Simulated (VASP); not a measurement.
Here is a VASP 6.6.1 calculation.

Contents of INCAR:

```
SYSTEM = Mg
  PREC = Accurate
  ENCUT = 520
  EDIFF = 1E-8
  ISMEAR = -1
  SIGMA = 0.05
  LREAL = .FALSE.
  LASPH = .TRUE.
  NELM = 120
  ALGO = Normal
  ISIF = 2
  LWAVE = .FALSE.
  LCHARG = .FALSE.
  GGA = PS
  LEFG = .TRUE.
  NBANDS = 7
  GGA_COMPAT = .FALSE.
```

KPOINTS

```
regular mesh
0
G
  16 16 16
  0 0 0
```

File POSCAR:

```
Mg
1.0
   -1.4765000000      1.4765000000      1.4322050000
    1.4765000000     -1.4765000000      1.4322050000
    1.4765000000      1.4765000000     -1.4322050000
Mg
1
Direct
    0.0000000000      0.0000000000      0.0000000000
```

Potentials or basis: VASP PAW PBE potentials, release 64 (Mg).

Launch:

```bash
$ cat potpaw_PBE.64/Mg/POTCAR > POTCAR
$ mpirun -np 1 vasp_std > vasp.out
```

Question: Predict the pressure.

Answer: 68.8 GPa.

Question: What does it give for the band gap on the k mesh?

Answer: Zero (bands 1 and 2 overlap by 4.73 eV).

Electric field gradients, principal values (V/Å²):
```csv
atom,least,middle,greatest (by size)
1 Mg,0.931,0.931,-1.862
```

Caveat: the cell differs from its parent crystal (zz strain of -3 %); the cell stands under pressure; without QUAD_EFG the Cq values of the log hold for a quadrupole moment of 1 mb, not for the nuclei; the PAW data sets were made with another functional, which shifts forces and pressure a little.

Run time: the VASP run behind this took 18 s of wall time on one MPI rank of Intel Xeon 8481C. The host was shared, so the time is rough.
